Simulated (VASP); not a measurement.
# Na2ICl (Pmm2) in VASP: further runs

Na2ICl is run at these levels: PBE; tasks: single point.

Everything below comes from runs of VASP 6.6.1. Logs are shortened: lines on timing, memory, paths and dates and some standing lists are left out, and cuts for length are marked.

## (1) The cell of the first run

The typed cell holds 8 atoms: a = 7.224 Å, b = 4.430 Å, c = 7.470 Å, α = 90.00°, β = 90.00°, γ = 90.00°.

## (2) Single point, PBE

Input file INCAR:

```
SYSTEM = Na2ICl
ALGO     = Normal         ! electronic algorithm
EDIFF    = 1E-7           ! SCF threshold, eV
ENCUT    = 520            ! plane-wave cutoff, eV
GGA      = PE             ! functional
ISIF     = 2              ! what is computed and relaxed
ISMEAR   = -1             ! smearing method
LASPH    = .True.         ! aspherical terms in the spheres
LCHARG   = .False.        ! write CHGCAR
LREAL    = .False.        ! projectors in reciprocal space
LWAVE    = .False.        ! write WAVECAR
NBANDS   = 38             ! bands
NELM     = 80             ! most SCF steps
PREC     = Accurate       ! precision mode
SIGMA    = 0.0184         ! smearing width, eV
```

Input file KPOINTS:

```
k-points
0
Gamma
  3 4 3
  0 0 0
```

Input file POSCAR:

```
Na2ICl
1.0
    7.2241800000      0.0000000000      0.0000000000
    0.0000000000      4.4303370000      0.0000000000
    0.0000400000      0.0000000000      7.4696030000
Na I Cl
4 2 2
Direct
    0.5330200000      0.0000000000      0.7436300000
    0.9982400000      0.5000000000      0.7563400000
    0.5330200000      0.0000000000      0.2563800000
    0.9982400000      0.5000000000      0.2436600000
    0.1738600000      0.0000000000      0.5000000000
    0.3570000000      0.5000000000      0.0000000000
    0.6809100000      0.5000000000      0.5000000000
    0.8507200000      0.0000000000      0.0000000000
```

Potentials or basis: VASP PAW PBE potentials, release 64 (Na_pv, I, Cl).

The run is started by

```
> cat potpaw_PBE.64/Na_pv/POTCAR potpaw_PBE.64/I/POTCAR potpaw_PBE.64/Cl/POTCAR > POTCAR
> mpirun -np 1 vasp_std > vasp.out
```

OUTCAR:

```text
SYSTEM = Na2ICl
   EDIFF = 1E-7
   ENCUT = 520
   GGA = PE
   ISIF = 2
   ISMEAR = -1
   LASPH = .True.
   LREAL = .False.
   NELM = 80
   PREC = Accurate

 ion  position               nearest neighbor table
   1  0.533  0.000  0.744-   5 3.17
   2  0.998  0.500  0.756-   6 3.17
   3  0.533  0.000  0.256-   5 3.17
   4  0.998  0.500  0.244-   6 3.17
   5  0.174  0.000  0.500-   3 3.17   1 3.17
   6  0.357  0.500  0.000-   4 3.17   2 3.17
   7  0.681  0.500  0.500-
   8  0.851  0.000  0.000-

  LATTYP: Found a simple orthorhombic cell.
 ALAT       =     4.4303370000
 B/A-ratio  =     1.6306163617
 C/A-ratio  =     1.6860123733

  Lattice vectors:

 A1 = (   0.0000000000,  -4.4303370000,   0.0000000000)
 A2 = (   7.2241800000,   0.0000000000,   0.0000000000)
 A3 = (   0.0000400000,   0.0000000000,   7.4696030000)

Analysis of symmetry for initial positions (statically):
=====================================================================
 Subroutine PRICEL returns:
 Original cell was already a primitive cell.

 Routine SETGRP: Setting up the symmetry group for a
 simple orthorhombic supercell.

 Subroutine GETGRP returns: Found  2 space group operations
 (whereof  2 operations were pure point group operations)
 out of a pool of  8 trial point group operations.

The static configuration has the point symmetry C_1h.

Analysis of symmetry for dynamics (positions and initial velocities):
=====================================================================
 Subroutine PRICEL returns:
 Original cell was already a primitive cell.

 Routine SETGRP: Setting up the symmetry group for a
 simple orthorhombic supercell.

 Subroutine GETGRP returns: Found  2 space group operations
 (whereof  2 operations were pure point group operations)
 out of a pool of  8 trial point group operations.

The dynamic configuration has the point symmetry C_1h.

 Subroutine INISYM returns: Found  2 space group operations
 (whereof  2 operations are pure point group operations),
 and found     1 'primitive' translations

----------------------------------------------------------------------------------------

                                     Primitive cell

  volume of cell :     239.0688

  direct lattice vectors                    reciprocal lattice vectors
     7.224180000  0.000000000  0.000000000     0.138424015  0.000000000 -0.000000741
     0.000000000  4.430337000  0.000000000     0.000000000  0.225716464  0.000000000
     0.000040000  0.000000000  7.469603000     0.000000000  0.000000000  0.133875924

  length of vectors
     7.224180000  4.430337000  7.469603000     0.138424015  0.225716464  0.133875924

  position of ions in fractional coordinates (direct lattice)
     0.533020000  0.000000000  0.743630000
     0.998240000  0.500000000  0.756340000
     0.533020000  0.000000000  0.256380000
     0.998240000  0.500000000  0.243660000
     0.173860000  0.000000000  0.500000000
     0.357000000  0.500000000  0.000000000
     0.680910000  0.500000000  0.500000000
     0.850720000  0.000000000  0.000000000

  ion indices of the primitive-cell ions
   primitive index   ion index
                 1           1
                 2           2
                 3           3
                 4           4
                 5           5
                 6           6
                 7           7
                 8           8

----------------------------------------------------------------------------------------

 KPOINTS: k-points

Automatic generation of k-mesh.
 Grid dimensions read from file:
 generate k-points for:    3    4    3

 Generating k-lattice:

  Cartesian coordinates                     Fractional coordinates (reciprocal lattice)
     0.046141338  0.000000000 -0.000000247     0.333333333  0.000000000  0.000000000
     0.000000000  0.056429116  0.000000000     0.000000000  0.250000000  0.000000000
     0.000000000  0.000000000  0.044625308     0.000000000  0.000000000  0.333333333

  Length of vectors
     0.046141338  0.056429116  0.044625308

  Shift w.r.t. Gamma in fractional coordinates (k-lattice)
     0.000000000  0.000000000  0.000000000

 Subroutine IBZKPT returns following result:
 ===========================================

 Found     15 irreducible k-points:

 Following reciprocal coordinates:
            Coordinates               Weight
  0.000000  0.000000  0.000000      1.000000
  0.333333  0.000000  0.000000      2.000000
  0.000000  0.250000  0.000000      2.000000
  0.333333  0.250000  0.000000      4.000000
  0.000000  0.500000  0.000000      1.000000
  0.333333  0.500000  0.000000      2.000000
  0.000000  0.000000  0.333333      2.000000
  0.333333  0.000000  0.333333      2.000000
  0.333333  0.000000 -0.333333      2.000000
  0.000000  0.250000  0.333333      4.000000
  0.333333  0.250000  0.333333      4.000000
  0.333333 -0.250000 -0.333333      4.000000
  0.000000  0.500000  0.333333      2.000000
  0.333333  0.500000  0.333333      2.000000
  0.333333  0.500000 -0.333333      2.000000
   k-points           NKPTS =     15   k-points in BZ     NKDIM =     15   number of bands    NBANDS=     38
   number of dos      NEDOS =    301   number of ions     NIONS =      8
   total plane-waves  NPLWV = 108864
   dimension x,y,z NGX =    54 NGY =   36 NGZ =   56
   dimension x,y,z NGXF=   108 NGYF=   72 NGZF=  112
   ions per type =               4   2   2
   NGX,Y,Z   is equivalent  to a cutoff of  12.43, 13.51, 12.46 a.u.
   NGXF,Y,Z  is equivalent  to a cutoff of  24.85, 27.02, 24.93 a.u.
 SYSTEM =  Na2ICl
   PREC   = accura    normal or accurate (medium, high low for compatibility)
   ISTART =      0    job   : 0-new  1-cont  2-samecut
   ICHARG =      2    charge: 1-file 2-atom 10-const
   ISPIN  =      1    spin polarized calculation?
   LNONCOLLINEAR =      F non collinear calculations
   LSORBIT =      F    spin-orbit coupling
   LASPH  =      T    aspherical Exc in radial PAW
   ENCUT  =  520.0 eV  38.22 Ry    6.18 a.u.  13.43  8.24 13.89*2*pi/ulx,y,z
   NELM   =     80;   NELMIN=  2; NELMDL= -5     # of ELM steps
   EDIFF  = 0.1E-06   stopping-criterion for ELM
   LREAL  =      F    real-space projection
   EDIFFG = 0.1E-05   stopping-criterion for IOM
   NSW    =      0    number of steps for IOM
   IBRION =     -1    ionic relax: 0-MD 1-quasi-New 2-CG
   NFREE  =      0    steps in history (QN), initial steepest desc. (CG)
   ISIF   =      2    stress and relaxation
   ISYM   =      2    0-nonsym 1-usesym 2-fastsym
   POTIM  = 0.5000    time-step for ionic-motion
   TEBEG  =    0.0;   TEEND  =   0.0 temperature during run
   PSTRESS=    0.0 pullay stress
   NELECT =      56.0000    total number of electrons
   NUPDOWN=      -1.0000    fix difference up-down
   EMIN   =  10.00;   EMAX   =-10.00  energy-range for DOS
   EFERMI =   0.00;   METHOD = LEGACY
   ISMEAR =    -1;   SIGMA  =   0.02  broadening in eV -4-tet -1-fermi 0-gaus
   EFERMI_NEDOS =   21; number of points for ismear=-14 and -15
   IALGO  =     38    algorithm
   IMIX   =      4    mixing-type and parameters
     AMIX     =   0.40;   BMIX     =  1.00
     AMIX_MAG =   1.60;   BMIX_MAG =  1.00
  volume/ion in A,a.u.               =      29.88       201.66
  Fermi-wavevector in a.u.,A,eV,Ry     =   1.009167  1.907050 13.856430  1.018419
  Thomas-Fermi vector in A             =   2.142079
   LORBIT       =      0    0 simple, 1 ext, 2 COOP (PROOUT), +10 PAW based schemes
   GGA     = PE    functional components
   LHFCALC =     F    Hartree Fock is set to
   AEXX    =    0.0000 exact exchange contribution
   IVDW    =     0    specifies the selected vdW correction
   LEPSILON=     F    determine dielectric tensor
   LRPA    =     F    only Hartree local field effects (RPA)
 non-spin polarized calculation
  energy-cutoff  :      520.00
  volume of cell :      239.07
 maximum number of plane-waves:      6448
 NGX is ok and might be reduce to    54
   NGX = 27   NGY = 17   NGZ = 27

 number of electron      56.0000013 magnetization

 Free energy of the ion-electron system (eV)
  ---------------------------------------------------
  ext. energy  EPLUGINS =         0.00000000
  ---------------------------------------------------
  free energy    TOTEN  =       -23.88343667 eV

  energy without entropy =      -23.88343667  energy(sigma->0) =      -23.88343667

 E-fermi :   0.7022     XC(G=0):  -7.6402

 val. band max:        0.3086827784   @ k =   0.0000   0.0000   0.0000
 cond. band min:       3.7828559058   @ k =   0.0000   0.0000   0.0000
 fundamental gap:      3.4741731274
 Fermi energy:         0.7021591465

 k-point     1 :       0.0000    0.0000    0.0000
  band No.  band energies     occupation
      1     -22.1421      2.00000
      2     -22.1385      2.00000
      3     -22.1338      2.00000
      4     -22.1315      2.00000
      5     -22.1259      2.00000
      6     -22.1256      2.00000
[... 30 lines left out ...]
     37       8.6247      0.00000
     38       8.9478      0.00000

 k-point     2 :       0.3333    0.0000    0.0000
  band No.  band energies     occupation
      1     -22.1418      2.00000
      2     -22.1378      2.00000
      3     -22.1326      2.00000
      4     -22.1313      2.00000
      5     -22.1269      2.00000
      6     -22.1259      2.00000
[... 30 lines left out ...]
     37       8.4778      0.00000
     38       8.6670      0.00000

 k-point     3 :       0.0000    0.2500    0.0000
  band No.  band energies     occupation
      1     -22.1412      2.00000
      2     -22.1374      2.00000
      3     -22.1328      2.00000
      4     -22.1312      2.00000
      5     -22.1279      2.00000
      6     -22.1267      2.00000
[... 30 lines left out ...]
     37       7.8807      0.00000
[... 412 lines left out ...]
 k-point    14 :       0.3333    0.5000    0.3333
  band No.  band energies     occupation
      1     -22.1371      2.00000
      2     -22.1334      2.00000
      3     -22.1330      2.00000
      4     -22.1303      2.00000
      5     -22.1298      2.00000
      6     -22.1291      2.00000
[... 30 lines left out ...]
     37       8.2450      0.00000
     38       8.2478      0.00000

 k-point    15 :       0.3333    0.5000   -0.3333
  band No.  band energies     occupation
      1     -22.1371      2.00000
      2     -22.1334      2.00000
      3     -22.1330      2.00000
      4     -22.1303      2.00000
      5     -22.1298      2.00000
      6     -22.1291      2.00000
[... 30 lines left out ...]
     37       8.2450      0.00000
     38       8.2479      0.00000

------------------------ aborting loop because EDIFF is reached ----------------------------------------

  FORCE on cell =-STRESS in cart. coord.  units (eV):
  Direction    XX          YY          ZZ          XY          YZ          ZX
  --------------------------------------------------------------------------------------
  -------------------------------------------------------------------------------------
  Total        0.1218243     -1.1712547     -1.2138206      0.0000000      0.0000000     -0.0001487
  in kB        0.8164349     -7.8494475     -8.1347131      0.0000000      0.0000000     -0.0009968
  external PRESSURE =      -5.0559086 kB  Pullay stress =       0.0000000 kB

 VOLUME and BASIS-vectors are now :
 -----------------------------------------------------------------------------
  energy-cutoff  :      520.00
  volume of cell :      239.07
      direct lattice vectors                 reciprocal lattice vectors
     7.224180000  0.000000000  0.000000000     0.138424015  0.000000000 -0.000000741
     0.000000000  4.430337000  0.000000000     0.000000000  0.225716464  0.000000000
     0.000040000  0.000000000  7.469603000     0.000000000  0.000000000  0.133875924

 POSITION                                       TOTAL-FORCE (eV/Angst)
 -----------------------------------------------------------------------------------
      3.85066      0.00000      5.55462         0.186340      0.000000     -0.039026
      7.21150      2.21517      5.64956        -0.187820      0.000000      0.039529
      3.85064      0.00000      1.91506         0.186352      0.000000      0.038963
      7.21148      2.21517      1.82004        -0.187823      0.000000     -0.039518
      1.25602      0.00000      3.73480        -0.017565      0.000000      0.000016
      2.57903      2.21517      0.00000         0.027011      0.000000      0.000028
      4.91904      2.21517      3.73480         0.058667      0.000000      0.000004
      6.14575      0.00000      0.00000        -0.065162      0.000000      0.000005
 -----------------------------------------------------------------------------------
    total drift:                               -0.001084      0.000000      0.000006

  FREE ENERGIE OF THE ION-ELECTRON SYSTEM (eV)
  ---------------------------------------------------
  free  energy   TOTEN  =       -23.8834366687 eV

  energy  without entropy=      -23.8834366687  energy(sigma->0) =      -23.88343667
```

Run time: 2.2 min. Hardware: 1 thread of Intel Xeon Platinum 8488C (Sapphire Rapids), shared host; peak memory 0.37 GiB.

What came out:

```yaml
Free_energy: -23.8834 eV
Pressure: -0.5 GPa
Largest_force: 0.192 eV/Å
Band_gap_on_the_k_mesh: 3.47 eV
```

Forces in eV/Å, atoms in the order of the input:
```
Na   0.186  0.000 -0.039
Na  -0.188  0.000  0.040
Na   0.186  0.000  0.039
Na  -0.188  0.000 -0.040
I   -0.018  0.000  0.000
I    0.027  0.000  0.000
Cl   0.059  0.000  0.000
Cl  -0.065  0.000  0.000
```

Stress tensor (GPa, compression positive):
```
 0.08  0.00  0.00
 0.00 -0.78  0.00
 0.00  0.00 -0.81
```

Levels at points of the mesh, in eV from the valence-band top:
```csv
k point,band 25,band 26,band 27,band 28,band 29,band 30,band 31,band 32
"(0.00, 0.00, 0.00)",-0.38,-0.33,-0.30,0.00,3.47,5.49,5.66,5.77
"(0.00, 0.50, 0.00)",-0.85,-0.85,-0.82,-0.82,5.99,5.99,6.21,6.21
```

Caveat: spin-orbit coupling is left out, which moves the levels of the heavy elements.

## (3) Single point, PBE

Input file INCAR:

```
SYSTEM = Na2ICl
PREC = Accurate ; ENCUT = 520
EDIFF = 1E-6 ; ISMEAR = 1
SIGMA = 0.1 ; LREAL = .FALSE.
LASPH = .TRUE. ; NELM = 100
ALGO = Normal ; ISIF = 2
LWAVE = .FALSE. ; LCHARG = .FALSE.
GGA = PE ; NBANDS = 38
```

Input file KPOINTS:

```
regular mesh
0
G
  3 4 3
  0 0 0
```

POSCAR is that of step 2.

Potentials or basis: VASP PAW PBE potentials, release 64 (Na_pv, I, Cl).

The run is started by

```
> cat potpaw_PBE.64/Na_pv/POTCAR potpaw_PBE.64/I/POTCAR potpaw_PBE.64/Cl/POTCAR > POTCAR
> mpirun -np 1 vasp_std > vasp.out
```

Run time: 2.4 min. Hardware: 1 thread of Intel Xeon Platinum 8488C (Sapphire Rapids), shared host; peak memory 0.38 GiB.

It converged, with:

* Free energy: -23.8828 eV
* Pressure: -0.5 GPa
* Largest force: 0.192 eV/Å
* Band gap on the k mesh: 3.47 eV

Forces in eV/Å, atoms in the order of the input:
```
Na   0.186  0.000 -0.039
Na  -0.188  0.000  0.040
Na   0.186  0.000  0.039
Na  -0.188  0.000 -0.040
I   -0.017  0.000  0.000
I    0.027  0.000  0.000
Cl   0.059  0.000  0.000
Cl  -0.065  0.000  0.000
```

Stress tensor (GPa, compression positive):
```
 0.08  0.00  0.00
 0.00 -0.79  0.00
 0.00  0.00 -0.82
```

Levels at points of the mesh, in eV from the valence-band top:
```
           k point  band 24  band 25  band 26  band 27  band 28  band 29  band 30  band 31  band 32  band 33
(0.00, 0.00, 0.00)    -0.53    -0.38    -0.33    -0.30     0.00     3.47     5.49     5.66     5.77     6.09
(0.00, 0.50, 0.00)    -1.50    -0.85    -0.85    -0.82    -0.82     5.99     5.99     6.21     6.21     6.71
```

Caveat: spin-orbit coupling is left out, which moves the levels of the heavy elements.

(Continued in part 2 of 2.)
